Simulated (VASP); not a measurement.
# VN2 (I4/mcm) in VASP: notebook, part 3 of 3

VASP 6.6.1.

### 4 Single point, PBE (7.91 Å³/atom)

This run uses another cell than the first one, of 7.91 Å³/atom.

Input file INCAR:

```
SYSTEM = VN2
  PREC = Accurate
  ENCUT = 520
  EDIFF = 1E-6
  ISMEAR = 0
  SIGMA = 0.1
  LREAL = .False.
  LASPH = .True.
  NELM = 80
  ALGO = Normal
  ISIF = 2
  LWAVE = .False.
  LCHARG = .False.
  GGA = PE
  NBANDS = 32
```

Input file KPOINTS:

```
regular mesh
0
Gamma
  12 12 12
  0 0 0
```

Input file POSCAR:

```
VN2
1.0
   -2.1728236540      2.1728236540      2.5131062121
    2.1728236540     -2.1728236540      2.5131062121
    2.1728236540      2.1728236540     -2.5131062121
V N
2 4
Direct
    0.2500000000      0.2500000000      0.0000000000
    0.7500000000      0.7500000000      0.0000000000
    0.1127604206      0.6127604206      0.7255208413
    0.6127604206      0.8872395794      0.5000000000
    0.8872395794      0.3872395794      0.2744791587
    0.3872395794      0.1127604206      0.5000000000
```

Potentials or basis: VASP PAW PBE potentials, release 64 (V_sv, N).

Command:

```bash
> cat potpaw_PBE.64/V_sv/POTCAR potpaw_PBE.64/N/POTCAR > POTCAR
> mpirun -np 1 vasp_std > vasp.out
```

OUTCAR:

```text
SYSTEM = VN2
   PREC = Accurate
   ENCUT = 520
   EDIFF = 1E-6
   ISMEAR = 0
   LREAL = .False.
   LASPH = .True.
   NELM = 80
   ISIF = 2
   GGA = PE

 ion  position               nearest neighbor table
   1  0.250  0.250  0.000-   3 2.16   5 2.16   4 2.16   6 2.16   6 2.16   4 2.16   3 2.16   5 2.16
                             2 2.51   2 2.51
   2  0.750  0.750  0.000-   3 2.16   5 2.16   4 2.16   6 2.16   4 2.16   6 2.16   5 2.16   3 2.16
                             1 2.51   1 2.51
   3  0.113  0.613  0.726-   5 1.39   2 2.16   1 2.16   1 2.16   2 2.16
   4  0.613  0.887  0.500-   6 1.39   2 2.16   1 2.16   2 2.16   1 2.16
   5  0.887  0.387  0.274-   3 1.39   2 2.16   1 2.16   2 2.16   1 2.16
   6  0.387  0.113  0.500-   4 1.39   1 2.16   2 2.16   1 2.16   2 2.16

  LATTYP: Found a body centered tetragonal cell.
 ALAT       =     4.3456473080
 C/A-ratio  =     1.1566084562

  Lattice vectors:

 A1 = (  -2.1728236540,   2.1728236540,   2.5131062121)
 A2 = (   2.1728236540,  -2.1728236540,   2.5131062121)
 A3 = (   2.1728236540,   2.1728236540,  -2.5131062121)

Analysis of symmetry for initial positions (statically):
=====================================================================
 Subroutine PRICEL returns:
 Original cell was already a primitive cell.

 Routine SETGRP: Setting up the symmetry group for a
 body centered tetragonal supercell.

 Subroutine GETGRP returns: Found 16 space group operations
 (whereof  8 operations were pure point group operations)
 out of a pool of 16 trial point group operations.

The static configuration has the point symmetry C_4h.
 The point group associated with its full space group is D_4h.

Analysis of symmetry for dynamics (positions and initial velocities):
=====================================================================
 Subroutine PRICEL returns:
 Original cell was already a primitive cell.

 Routine SETGRP: Setting up the symmetry group for a
 body centered tetragonal supercell.

 Subroutine GETGRP returns: Found 16 space group operations
 (whereof  8 operations were pure point group operations)
[... 131 lines left out ...]
     AMIX_MAG =   1.60;   BMIX_MAG =  1.00
  volume/ion in A,a.u.               =       7.91        53.38
  Fermi-wavevector in a.u.,A,eV,Ry     =   1.620146  3.061632 35.713570  2.624873
  Thomas-Fermi vector in A             =   2.714132
   LORBIT       =      0    0 simple, 1 ext, 2 COOP (PROOUT), +10 PAW based schemes
   GGA     = PE    functional components
   LHFCALC =     F    Hartree Fock is set to
   AEXX    =    0.0000 exact exchange contribution
   IVDW    =     0    specifies the selected vdW correction
   LEPSILON=     F    determine dielectric tensor
   LRPA    =     F    only Hartree local field effects (RPA)
 non-spin polarized calculation
 Gauss-broadening in eV      SIGMA  =   0.10
  energy-cutoff  :      520.00
  volume of cell :       47.46
 maximum number of plane-waves:      1306
 NGX is ok and might be reduce to    30
   NGX = 15   NGY = 15   NGZ = 15

 number of electron      46.0000011 magnetization

 Free energy of the ion-electron system (eV)
  ---------------------------------------------------
  ext. energy  EPLUGINS =         0.00000000
  ---------------------------------------------------
  free energy    TOTEN  =       -53.32283279 eV

  energy without entropy =      -53.30932224  energy(sigma->0) =      -53.31607752

 E-fermi :  10.9962     XC(G=0): -13.4887

 val. band max:       10.9915938825   @ k =   0.4167   0.0833   0.0833
 cond. band min:      10.9986719029   @ k =   0.5000   0.5000  -0.0000
 fundamental gap:      0.0070780204
 Fermi energy:        10.9962335132

 k-point     1 :       0.0000    0.0000    0.0000
  band No.  band energies     occupation
      1     -54.5976      2.00000
      2     -54.4532      2.00000
      3     -28.6429      2.00000
      4     -28.4459      2.00000
      5     -28.4459      2.00000
      6     -28.4392      2.00000
[... 829 lines left out ...]
     31      13.8928      0.00000
     32      14.5411      0.00000

 [... further k-points ...]
[... 5 lines left out ...]
  --------------------------------------------------------------------------------------
  -------------------------------------------------------------------------------------
  Total       -2.3390967     -2.3390967     -2.3812440      0.0000000     -0.0000000      0.0000000
  in kB      -78.9657867    -78.9657867    -80.3886408      0.0000000     -0.0000000      0.0000000
  external PRESSURE =     -79.4400714 kB  Pullay stress =       0.0000000 kB

 VOLUME and BASIS-vectors are now :
 -----------------------------------------------------------------------------
  energy-cutoff  :      520.00
  volume of cell :       47.46
      direct lattice vectors                 reciprocal lattice vectors
    -2.172823654  2.172823654  2.513106212     0.000000000  0.230115315  0.198956971
     2.172823654 -2.172823654  2.513106212     0.230115315  0.000000000  0.198956971
     2.172823654  2.172823654 -2.513106212     0.230115315  0.230115315  0.000000000

 POSITION                                       TOTAL-FORCE (eV/Angst)
 -----------------------------------------------------------------------------------
      0.00000      0.00000      1.25655        -0.000000      0.000000      0.000000
      0.00000      0.00000      3.76966         0.000000      0.000000      0.000000
      2.66284      0.49002     -0.00000         0.034162      0.034162      0.000000
      1.68281      0.49002      2.51311        -0.034162      0.034162      0.000000
     -0.49002      1.68281      2.51311        -0.034162     -0.034162     -0.000000
      0.49002      1.68281      0.00000         0.034162     -0.034162      0.000000
 -----------------------------------------------------------------------------------
    total drift:                                0.000000     -0.000000      0.000000

  FREE ENERGIE OF THE ION-ELECTRON SYSTEM (eV)
  ---------------------------------------------------
  free  energy   TOTEN  =       -53.3228327936 eV

  energy  without entropy=      -53.3093222394  energy(sigma->0) =      -53.31607752
```

OSZICAR:

```text
N       E                     dE             d eps       ncg     rms          rms(c)
DAV:   1     0.573285281016E+03    0.57329E+03   -0.26440E+04 10480   0.163E+03
DAV:   2    -0.220389790004E+02   -0.59532E+03   -0.55408E+03 11584   0.510E+02
DAV:   3    -0.649089830894E+02   -0.42870E+02   -0.41650E+02 11656   0.143E+02
DAV:   4    -0.659203816953E+02   -0.10114E+01   -0.10039E+01 13400   0.203E+01
DAV:   5    -0.659384181459E+02   -0.18036E-01   -0.18019E-01 11936   0.250E+00    0.393E+01
DAV:   6    -0.617633170394E+02    0.41751E+01   -0.90615E+01 12456   0.764E+01    0.292E+01
DAV:   7    -0.544295650839E+02    0.73338E+01   -0.41111E+01 11328   0.670E+01    0.164E+01
DAV:   8    -0.533860309311E+02    0.10435E+01   -0.39844E+00 10632   0.168E+01    0.460E+00
DAV:   9    -0.533357117867E+02    0.50319E-01   -0.35898E-01 13032   0.535E+00    0.135E+00
DAV:  10    -0.533225196261E+02    0.13192E-01   -0.72791E-02 10968   0.265E+00    0.638E-01
DAV:  11    -0.533249247819E+02   -0.24052E-02   -0.73535E-03 10840   0.931E-01    0.495E-01
DAV:  12    -0.533229214487E+02    0.20033E-02   -0.50182E-03 11064   0.808E-01    0.995E-02
DAV:  13    -0.533228677479E+02    0.53701E-04   -0.33665E-04 10488   0.136E-01    0.521E-02
DAV:  14    -0.533228331443E+02    0.34604E-04   -0.63117E-05 12784   0.586E-02    0.955E-03
DAV:  15    -0.533228327936E+02    0.35070E-06   -0.52506E-06  9328   0.178E-02
   1 F= -.53322833E+02 E0= -.53316078E+02  d E =-.135106E-01
```

stdout:

```text
POSCAR found type information on POSCAR V N
 POSCAR found :  2 types and       6 ions
 scaLAPACK will be used
 LDA part: xc-table for (Slater+PW92), standard interpolation
 POSCAR, INCAR and KPOINTS ok, starting setup
 FFT: planning ... GRIDC
 FFT: planning ... GRID_SOFT
 FFT: planning ... GRID
 WAVECAR not read
 entering main loop
```

Wall time 2.5 min (1 thread of Intel Xeon Platinum 8488C (Sapphire Rapids), shared host); peak memory 0.31 GiB.

Results:

```yaml
Free_energy: -53.3228 eV
Pressure: -7.9 GPa
Largest_force: 0.048 eV/Å
Band_gap_on_the_k_mesh: zero (bands 23 and 24 overlap by 0.34 eV)
```

Forces on the atoms (eV/Å):
```
V    0.000  0.000  0.000
V    0.000  0.000  0.000
N    0.034  0.034  0.000
N   -0.034  0.034  0.000
N   -0.034 -0.034  0.000
N    0.034 -0.034  0.000
```

Levels at points of the mesh, in eV from the Fermi level:
```tsv
k point	band 19	band 20	band 21	band 22	band 23	band 24	band 25	band 26	band 27	band 28
(0.00, 0.00, 0.00)	-3.13	-2.80	-2.51	-2.42	-2.42	0.73	0.93	0.93	1.18	1.85
(0.50, 0.00, 0.00)	-3.21	-3.21	-2.95	-2.95	0.15	0.15	0.70	0.70	0.97	0.97
(0.50, 0.50, 0.00)	-4.62	-4.53	-2.62	-2.50	-1.22	0.00	0.80	1.06	1.72	2.03
(0.50, 0.50, 0.50)	-4.53	-1.94	-1.94	-0.21	-0.18	-0.15	-0.06	0.03	1.75	1.75
```

Caveat: the cell stands under tension; the run has no spin polarisation.

### 5 Summary

```csv
cell,gap on the mesh (eV),pressure (GPa),largest force (eV/Å)
"a = 3.849 Å, angles 113.4, 113.4, 101.9°, 6 atoms, atomic positions A",none,23.0,0.04
"a = 3.890 Å, angles 113.5, 113.5, 101.7°, 6 atoms, atomic positions B",none,10.9,0.04
"a = 3.970 Å, angles 113.6, 113.6, 101.4°, 6 atoms, atomic positions C",none,-7.9,0.05
```

Alike in all rows: task single point; level PBE; potentials or basis VASP PAW PBE potentials, release 64 (V_sv, N); no spin polarisation; k mesh 12 × 12 × 12; cutoff (eV) 520; smearing gaussian 0.1 eV.

Caveats: the run has no spin polarisation; the cell stands under pressure (at least some runs); the cell stands under tension (at least some runs).

Absolute energies hang on the potentials; compare differences alone.
